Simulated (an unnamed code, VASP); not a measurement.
Cs2SnI6: VASP beside the unnamed code

```
Cs Sn I
1.0
     0.00000    5.97901    5.97901
     5.97901    0.00000    5.97901
     5.97901    5.97901    0.00000
Cs Sn I
2 1 6
Direct
  0.25000 0.25000 0.25000
  0.75000 0.75000 0.75000
  0.00000 0.00000 0.00000
  0.24365 0.75635 0.75635
  0.24365 0.75635 0.24365
  0.75635 0.24365 0.75635
  0.75635 0.24365 0.24365
  0.75635 0.75635 0.24365
  0.24365 0.24365 0.75635
```

Alike in both runs: task single point; functional r2SCAN; k mesh 4 × 4 × 4; no spin polarisation.

|  | VASP | unnamed code |
| --- | --- | --- |
| version | VASP 6.6.1 | unnamed code |
| potentials or method | VASP PAW PBE potentials, release 64 (Cs_sv, Sn_d, I) | plane waves, PAW |
| plane-wave cutoff (eV) | 550 | 500 |
| occupations | gaussian, width 0.01 eV | fixed |
| valence electrons in the cell | 74 | 134 |

VASP gave:

```
gap on the k mesh at the Fermi level (eV) : 0.41
pressure (GPa)                            : -0.6
rms of the force components (eV/Å)        : 0.073
```

What did the unnamed code give for the same quantities?

gap on the k mesh at the Fermi level (eV): 0.42; pressure (GPa): -0.6; rms of the force components (eV/Å): 0.074.

VASP's potentials were made for PBE, not for r2SCAN. Atom by atom the forces differ by 0.001 eV/Å (rms over components). VASP's potentials hold 74 valence electrons a cell and the unnamed code's 134, so a difference there can come from the potentials and not from the codes.

Spin-orbit coupling is off throughout.

Cost of the runs:

- unnamed code: 19 s of wall time on 2 threads of an Arm Neoverse V2, started by `dft run input.yaml --threads 2 --pin off --max-ram 3686MiB --backend cpu --events-out ev --progress --plain --runs-dir out`.

Each time is that of a single run on a host shared with other jobs, which can slow it. A time includes anything else that the run computed. The unnamed code was a development build. These times show the scale of the cost.
